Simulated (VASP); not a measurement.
Wanted: the native input for a VASP 6.6.1 run.

- Task: single point
- Functional: r2SCAN
- Potentials or basis: VASP PAW PBE potentials, release 64 (Ag, Cl)
- Cutoff: 550 eV
- k mesh: 8 × 8 × 8
- Occupations: gaussian, width 0.02 eV
- Spin: no spin polarisation
- Dipole correction: no
- Further INCAR settings: ALGO = Normal; EDIFF = 1e-06; NBANDS = 16

AgCl:

```
Ag Cl
1.0
     0.00000    2.77311    2.77311
     2.77311    0.00000    2.77311
     2.77311    2.77311    0.00000
Ag Cl
1 1
Direct
  0.00000 0.00000 0.00000
  0.50000 0.50000 0.50000
```

The input as run:

POSCAR

```
AgCl
1.0
    0.0000000000      2.7731141581      2.7731141581
    2.7731141581      0.0000000000      2.7731141581
    2.7731141581      2.7731141581      0.0000000000
Ag Cl
1 1
Direct
    0.0000000000      0.0000000000      0.0000000000
    0.5000000000      0.5000000000      0.5000000000
```

INCAR.step1

```
PREC = Accurate ; ENCUT = 550
ISMEAR = 0 ; SIGMA = 0.02
LREAL = F ; LASPH = T
NELM = 120 ; NBANDS = 16
GGA = PE ; ALGO = Normal
EDIFF = 1E-5 ; LWAVE = T
LCHARG = F ; GGA_COMPAT = F
```

INCAR.step2

```
PREC = Accurate ; ENCUT = 550
EDIFF = 1E-6 ; ISMEAR = 0
SIGMA = 0.02 ; LREAL = F
LASPH = T ; NELM = 120
ALGO = Normal ; ISIF = 2
LWAVE = F ; LCHARG = T
METAGGA = R2SCAN ; LMIXTAU = T
LELF = T ; LVHAR = T
NBANDS = 16 ; ISTART = 1
GGA_COMPAT = F
```

KPOINTS

```
Automatic mesh
0
Gamma
  8 8 8
```

Potentials or basis: VASP PAW PBE potentials, release 64 (Ag, Cl).

The run is started by

```sh
$ cat potpaw_PBE.64/Ag/POTCAR potpaw_PBE.64/Cl/POTCAR > POTCAR
$ cp INCAR.step1 INCAR
$ mpirun -np 1 vasp_std > vasp.out
$ cp INCAR.step2 INCAR
$ mpirun -np 1 vasp_std > vasp.out
```

It gave:

- Pressure: -0.1 GPa
- Band gap on the k mesh: 1.42 eV (least direct gap 3.70 eV)

Caveat: the PAW data sets were made with another functional, which shifts forces and pressure a little.

Wall time 84 s on 1 thread of Intel Xeon 8481C, on a shared host, peak memory 0.18 GiB.
